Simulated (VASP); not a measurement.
# Cl (Im-3m) in VASP: further runs

The runs below take Cl through single point, with PBEsol.

Program: VASP 6.6.1. These are calculated values, not measurements. Logs are shortened: lines on timing, memory, paths and dates and some standing lists are left out, and cuts for length are marked.

**1. The cell of the first run**

The structure is cubic, space group Im-3m (No. 229). Conventional cell: a = 2.850 Å, b = 2.850 Å, c = 2.850 Å, α = 90.00°, β = 90.00°, γ = 90.00°. Within 3.3 Å of Cl (site symmetry m-3m) lie 14 Cl at 2.47 to 2.85 Å.

**2. Single point, PBEsol**

File INCAR:

```
ALGO = Normal
EDIFF = 1E-6
ENCUT = 500
GGA = PS
GGA_COMPAT = F
ISIF = 2
ISMEAR = -1
LASPH = T
LCHARG = F
LREAL = F
LWAVE = F
NBANDS = 10
NELM = 120
PREC = Accurate
SIGMA = 0.05
```

File KPOINTS:

```
k-points
0
Gamma
  18 18 18
```

File POSCAR:

```
Cl
1.0
   -1.4249442293      1.4249442293      1.4249442293
    1.4249442293     -1.4249442293      1.4249442293
    1.4249442293      1.4249442293     -1.4249442293
Cl
1
Direct
    0.0000000000      0.0000000000      0.0000000000
```

Potentials or basis: VASP PAW PBE potentials, release 64 (Cl).

Command:

```sh
$ cat potpaw_PBE.64/Cl/POTCAR > POTCAR
$ mpirun -np 1 vasp_std > vasp.out
```

OUTCAR:

```text
EDIFF = 1E-6
   ENCUT = 500
   GGA = PS
   ISIF = 2
   ISMEAR = -1
   LASPH = T
   LREAL = F
   NELM = 120
   PREC = Accurate

 ion  position               nearest neighbor table
   1  0.000  0.000  0.000-

  LATTYP: Found a body centered cubic cell.
 ALAT       =     2.8498884586

  Lattice vectors:

 A1 = (  -1.4249442293,   1.4249442293,   1.4249442293)
 A2 = (   1.4249442293,  -1.4249442293,   1.4249442293)
 A3 = (   1.4249442293,   1.4249442293,  -1.4249442293)

Analysis of symmetry for initial positions (statically):
=====================================================================
 Subroutine PRICEL returns:
 Original cell was already a primitive cell.

 Routine SETGRP: Setting up the symmetry group for a
 body centered cubic supercell.

 Subroutine GETGRP returns: Found 48 space group operations
 (whereof 48 operations were pure point group operations)
 out of a pool of 48 trial point group operations.

The static configuration has the point symmetry O_h .

Analysis of symmetry for dynamics (positions and initial velocities):
=====================================================================
 Subroutine PRICEL returns:
 Original cell was already a primitive cell.

 Routine SETGRP: Setting up the symmetry group for a
 body centered cubic supercell.

 Subroutine GETGRP returns: Found 48 space group operations
 (whereof 48 operations were pure point group operations)
 out of a pool of 48 trial point group operations.

The dynamic configuration has the point symmetry O_h .

 Subroutine INISYM returns: Found 48 space group operations
 (whereof 48 operations are pure point group operations),
 and found     1 'primitive' translations

----------------------------------------------------------------------------------------

                                     Primitive cell

  volume of cell :      11.5732

  direct lattice vectors                    reciprocal lattice vectors
    -1.424944229  1.424944229  1.424944229     0.000000000  0.350890926  0.350890926
     1.424944229 -1.424944229  1.424944229     0.350890926  0.000000000  0.350890926
     1.424944229  1.424944229 -1.424944229     0.350890926  0.350890926  0.000000000

  length of vectors
     2.468075803  2.468075803  2.468075803     0.496234706  0.496234706  0.496234706

  position of ions in fractional coordinates (direct lattice)
     0.000000000  0.000000000  0.000000000

  ion indices of the primitive-cell ions
   primitive index   ion index
                 1           1

----------------------------------------------------------------------------------------

 KPOINTS: k-points

Automatic generation of k-mesh.
 Grid dimensions read from file:
 generate k-points for:   18   18   18

 Generating k-lattice:

  Cartesian coordinates                     Fractional coordinates (reciprocal lattice)
     0.000000000  0.019493940  0.019493940     0.055555556  0.000000000  0.000000000
     0.019493940  0.000000000  0.019493940     0.000000000  0.055555556  0.000000000
     0.019493940  0.019493940  0.000000000     0.000000000  0.000000000  0.055555556

  Length of vectors
     0.027568595  0.027568595  0.027568595

  Shift w.r.t. Gamma in fractional coordinates (k-lattice)
     0.000000000  0.000000000  0.000000000

 Subroutine IBZKPT returns following result:
 ===========================================

 Found    195 irreducible k-points:

 Following reciprocal coordinates:
            Coordinates               Weight
  0.000000  0.000000  0.000000      1.000000
  0.055556  0.000000  0.000000     12.000000
  0.111111  0.000000  0.000000     12.000000
  0.166667  0.000000  0.000000     12.000000
  0.222222  0.000000  0.000000     12.000000
  0.277778  0.000000  0.000000     12.000000
[... 16 lines left out ...]
  0.333333  0.111111  0.000000     48.000000
  0.388889  0.111111  0.000000     48.000000
 [... further k-points ...]
   k-points           NKPTS =    195   k-points in BZ     NKDIM =    195   number of bands    NBANDS=     10
   number of dos      NEDOS =    301   number of ions     NIONS =      1
   total plane-waves  NPLWV =   5832
   dimension x,y,z NGX =    18 NGY =   18 NGZ =   18
   dimension x,y,z NGXF=    36 NGYF=   36 NGZF=   36
   ions per type =               1
   NGX,Y,Z   is equivalent  to a cutoff of  12.12, 12.12, 12.12 a.u.
   NGXF,Y,Z  is equivalent  to a cutoff of  24.25, 24.25, 24.25 a.u.
 SYSTEM =  unknown system
   PREC   = accura    normal or accurate (medium, high low for compatibility)
   ISTART =      0    job   : 0-new  1-cont  2-samecut
   ICHARG =      2    charge: 1-file 2-atom 10-const
   ISPIN  =      1    spin polarized calculation?
   LNONCOLLINEAR =      F non collinear calculations
   LSORBIT =      F    spin-orbit coupling
   LASPH  =      T    aspherical Exc in radial PAW
   ENCUT  =  500.0 eV  36.75 Ry    6.06 a.u.   4.50  4.50  4.50*2*pi/ulx,y,z
   NELM   =    120;   NELMIN=  2; NELMDL= -5     # of ELM steps
   EDIFF  = 0.1E-05   stopping-criterion for ELM
   LREAL  =      F    real-space projection
   EDIFFG = 0.1E-04   stopping-criterion for IOM
   NSW    =      0    number of steps for IOM
   IBRION =     -1    ionic relax: 0-MD 1-quasi-New 2-CG
   NFREE  =      0    steps in history (QN), initial steepest desc. (CG)
   ISIF   =      2    stress and relaxation
   ISYM   =      2    0-nonsym 1-usesym 2-fastsym
   POTIM  = 0.5000    time-step for ionic-motion
   TEBEG  =    0.0;   TEEND  =   0.0 temperature during run
   PSTRESS=    0.0 pullay stress
   NELECT =       7.0000    total number of electrons
   NUPDOWN=      -1.0000    fix difference up-down
   EMIN   =  10.00;   EMAX   =-10.00  energy-range for DOS
   EFERMI =   0.00;   METHOD = LEGACY
   ISMEAR =    -1;   SIGMA  =   0.05  broadening in eV -4-tet -1-fermi 0-gaus
   EFERMI_NEDOS =   21; number of points for ismear=-14 and -15
   IALGO  =     38    algorithm
   IMIX   =      4    mixing-type and parameters
     AMIX     =   0.40;   BMIX     =  1.00
     AMIX_MAG =   1.60;   BMIX_MAG =  1.00
  volume/ion in A,a.u.               =      11.57        78.10
  Fermi-wavevector in a.u.,A,eV,Ry     =   1.384489  2.616306 26.079797  1.916811
  Thomas-Fermi vector in A             =   2.508989
   LORBIT       =      0    0 simple, 1 ext, 2 COOP (PROOUT), +10 PAW based schemes
   GGA     = PS    functional components
   LHFCALC =     F    Hartree Fock is set to
   AEXX    =    0.0000 exact exchange contribution
   IVDW    =     0    specifies the selected vdW correction
   LEPSILON=     F    determine dielectric tensor
   LRPA    =     F    only Hartree local field effects (RPA)
 non-spin polarized calculation
  energy-cutoff  :      500.00
  volume of cell :       11.57
 maximum number of plane-waves:       321
 NGX is ok and might be reduce to    18

 number of electron       7.0000003 magnetization

 Free energy of the ion-electron system (eV)
  ---------------------------------------------------
  ext. energy  EPLUGINS =         0.00000000
  ---------------------------------------------------
  free energy    TOTEN  =        -0.07329782 eV

  energy without entropy =       -0.06565490  energy(sigma->0) =       -0.06947636

 E-fermi :  11.4794     XC(G=0): -12.8982

 val. band max:       11.4695456269   @ k =  -0.3333   0.5000   0.1111
 cond. band min:      11.4809122887   @ k =   0.3333   0.1667   0.0000
 fundamental gap:      0.0113666618
 Fermi energy:        11.4794280044

 k-point     1 :       0.0000    0.0000    0.0000
  band No.  band energies     occupation
      1     -10.4668      2.00000
      2      13.5737      0.00000
      3      13.5737      0.00000
      4      13.5737      0.00000
      5      24.9413      0.00000
      6      24.9413      0.00000
      7      24.9413      0.00000
      8      28.2687      0.00000
      9      29.4794      0.00000
     10      29.4794      0.00000

 k-point     2 :       0.0556    0.0000    0.0000
  band No.  band energies     occupation
      1     -10.3709      2.00000
      2      13.1237      0.00000
      3      13.3910      0.00000
      4      13.5444      0.00000
      5      24.6733      0.00000
      6      24.8972      0.00000
      7      25.3134      0.00000
      8      28.5523      0.00000
      9      28.9051      0.00000
     10      29.3879      0.00000

 k-point     3 :       0.1111    0.0000    0.0000
  band No.  band energies     occupation
      1     -10.0841      2.00000
      2      11.9177      0.00031
      3      12.9121      0.00000
      4      13.4594      0.00000
      5      23.9962      0.00000
      6      24.4400      0.00000
      7      26.3589      0.00000
      8      28.2027      0.00000
      9      29.2165      0.00000
     10      29.4828      0.00000

 k-point     4 :       0.1667    0.0000    0.0000
  band No.  band energies     occupation
      1      -9.6107      2.00000
      2      10.2364      2.00000
      3      12.2793      0.00000
      4      13.3269      0.00000
      5      23.1409      0.00000
      6      23.4071      0.00000
      7      27.9294      0.00000
      8      28.2321      0.00000
      9      29.1407      0.00000
     10      30.8810      0.00000
[... 222 lines left out ...]
 k-point    22 :       0.2778    0.1111    0.0000
  band No.  band energies     occupation
      1      -6.9413      2.00000
      2       4.5135      2.00000
      3       9.4233      2.00000
      4      12.0849      0.00001
      5      20.9567      0.00000
      6      22.2737      0.00000
      7      28.3347      0.00000
      8      31.6600      0.00000
      9      33.3636      0.00000
     10      37.1519      0.00000

 k-point    23 :       0.3333    0.1111    0.0000
  band No.  band energies     occupation
      1      -5.9478      2.00000
      2       2.8538      2.00000
      3       8.9491      2.00000
      4      11.8963      0.00048
      5      20.4702      0.00000
      6      21.9942      0.00000
      7      29.0823      0.00000
      8      32.2989      0.00000
      9      35.0031      0.00000
     10      37.5062      0.00000

 k-point    24 :       0.3889    0.1111    0.0000
  band No.  band energies     occupation
      1      -5.0679      2.00000
      2       1.5540      2.00000
      3       8.6651      2.00000
      4      11.7745      0.00546
      5      20.1686      0.00000
      6      21.8251      0.00000
      7      30.0291      0.00000
      8      31.9902      0.00000
      9      36.4248      0.00000
     10      37.7010      0.00000

 [... further k-points ...]
[... 5 lines left out ...]
  --------------------------------------------------------------------------------------
  -------------------------------------------------------------------------------------
  Total        5.6139020      5.6139020      5.6139020      0.0000000     -0.0000000     -0.0000000
  in kB      777.1803608    777.1803608    777.1803608      0.0000000     -0.0000000     -0.0000000
  external PRESSURE =     777.1803608 kB  Pullay stress =       0.0000000 kB

 VOLUME and BASIS-vectors are now :
 -----------------------------------------------------------------------------
  energy-cutoff  :      500.00
  volume of cell :       11.57
      direct lattice vectors                 reciprocal lattice vectors
    -1.424944229  1.424944229  1.424944229     0.000000000  0.350890926  0.350890926
     1.424944229 -1.424944229  1.424944229     0.350890926  0.000000000  0.350890926
     1.424944229  1.424944229 -1.424944229     0.350890926  0.350890926  0.000000000

 POSITION                                       TOTAL-FORCE (eV/Angst)
 -----------------------------------------------------------------------------------
      0.00000      0.00000      0.00000        -0.000000     -0.000000     -0.000000
 -----------------------------------------------------------------------------------
    total drift:                                0.000000     -0.000000      0.000000

  FREE ENERGIE OF THE ION-ELECTRON SYSTEM (eV)
  ---------------------------------------------------
  free  energy   TOTEN  =        -0.0732978178 eV

  energy  without entropy=       -0.0656548979  energy(sigma->0) =       -0.06947636
```

It took 12 s on 1 thread of Intel Xeon 8481C, shared host; peak memory 0.13 GiB.

What came out:

- Free energy: -0.0733 eV
- Pressure: 77.7 GPa
- Band gap on the k mesh: zero (an odd number of electrons rules out a gap without spin polarisation)

Levels at points of the mesh, in eV from the Fermi level:
```
           k point  band 1  band 2  band 3  band 4  band 5  band 6  band 7  band 8
(0.00, 0.00, 0.00)  -21.95    2.09    2.09    2.09   13.46   13.46   13.46   16.79
(0.50, 0.00, 0.00)  -16.36  -10.75   -1.66    1.08    7.78    8.54   20.81   21.46
(0.50, 0.50, 0.50)  -12.30   -6.00   -6.00   -6.00    3.19    3.19   25.87   25.87
```

Caveat: the cell stands under pressure; the PAW data sets were made with another functional, which shifts forces and pressure a little; an odd number of electrons without spin polarisation forces a metal; a magnetic or distorted state may lie lower.

**3. Single point, PBEsol**

File INCAR:

```
SYSTEM = Cl
PREC = Accurate ; ENCUT = 500
EDIFF = 1E-6 ; ISMEAR = -1
SIGMA = 0.05 ; LREAL = .False.
LASPH = .True. ; NELM = 120
ALGO = Normal ; ISIF = 2
LWAVE = .False. ; LCHARG = .False.
GGA = PS ; NBANDS = 10
GGA_COMPAT = .False.
```

File KPOINTS:

```
regular mesh
0
Gamma
  18 18 18
  0 0 0
```

File POSCAR:

```
Cl
1.0
   -1.4247556947      1.4247556947      1.4247556947
    1.4247556947     -1.4247556947      1.4247556947
    1.4247556947      1.4247556947     -1.4247556947
Cl
1
Direct
    0.0000000000      0.0000000000      0.0000000000
```

Potentials or basis: VASP PAW PBE potentials, release 64 (Cl).

Command:

```sh
$ cat potpaw_PBE.64/Cl/POTCAR > POTCAR
$ mpirun -np 1 vasp_std > vasp.out
```

It took 14 s on 1 thread of Intel Xeon 8481C, shared host; peak memory 0.13 GiB.

Results (log left out):

- Free energy: -0.0711 eV
- Pressure: 77.8 GPa
- Band gap on the k mesh: zero (an odd number of electrons rules out a gap without spin polarisation)

Levels at points of the mesh, in eV from the Fermi level:
| k point | band 1 | band 2 | band 3 | band 4 | band 5 | band 6 | band 7 | band 8 | band 9 |
| --- | --- | --- | --- | --- | --- | --- | --- | --- | --- |
| (0.00, 0.00, 0.00) | -21.95 | 2.10 | 2.10 | 2.10 | 13.46 | 13.46 | 13.46 | 16.80 | 18.00 |
| (0.50, 0.00, 0.00) | -16.36 | -10.75 | -1.67 | 1.08 | 7.78 | 8.54 | 20.81 | 21.46 | 23.77 |
| (0.50, 0.50, 0.50) | -12.30 | -6.00 | -6.00 | -6.00 | 3.19 | 3.19 | 25.88 | 25.88 | 25.88 |

Caveat: the cell stands under pressure; the PAW data sets were made with another functional, which shifts forces and pressure a little; an odd number of electrons without spin polarisation forces a metal; a magnetic or distorted state may lie lower.
